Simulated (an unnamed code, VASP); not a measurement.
**Two plane-wave programs on SnSe**

```xyz
8
Lattice="11.4854 0.0000 0.0000 0.0000 4.1684 0.0000 0.0000 0.0000 4.3857" Properties=species:S:1:pos:R:3 pbc="T T T"
Sn    1.3525    1.0421    0.4180
Sn    4.3902    3.1263    2.6109
Sn    7.0952    1.0421    1.7748
Sn   10.1329    3.1263    3.9677
Se    4.1007    1.0421    0.1000
Se    1.6420    3.1263    2.2929
Se    9.8434    1.0421    2.0929
Se    7.3847    3.1263    4.2857
```

Alike in both runs: functional PBE; dispersion D3(BJ); k mesh 4 × 8 × 8; no spin polarisation.

The unnamed code relaxed the structure, and its values are those at the end. VASP's run is a single point on that final structure, the one shown.

|  | VASP | unnamed code |
| --- | --- | --- |
| version | VASP 6.6.1 | unnamed code |
| potentials or method | VASP PAW PBE potentials, release 64 (Sn_d, Se) | scalar-relativistic, plane waves, PAW |
| plane-wave cutoff (eV) | 520 | 420 |
| occupations | gaussian, width 0.01 eV | fixed |
| valence electrons in the cell | 80 | 120 |

|  | VASP | unnamed code | unnamed code less VASP |
| --- | --- | --- | --- |
| gap on the k mesh at the Fermi level (eV) | 0.56 | 0.57 | +0.009 |
| least direct gap on the mesh (eV) | 0.83 | 0.84 | +0.009 |
| pressure (GPa) | 0.0 | 0.0 | -0.02 |
| rms of the force components (eV/Å) | 0.008 | 0.000 | -0.0081 |

VASP's potentials hold 80 valence electrons a cell and the unnamed code's 120, so a difference there can come from the potentials and not from the codes.

Cost of the runs:

- unnamed code: 96 s of wall time on 4 threads of an Intel Xeon Platinum 8259CL (Skylake/Cascade Lake), started by `dft run input.yaml --threads 4 --pin off --max-ram 10240MiB --backend cpu --events-out ev --progress --plain --runs-dir out`.

Each run was timed once on a host shared with other jobs, which can slow it. The unnamed code's time covers its whole relaxation, of 4 steps. The unnamed code was a development build. These times show the scale of the cost.
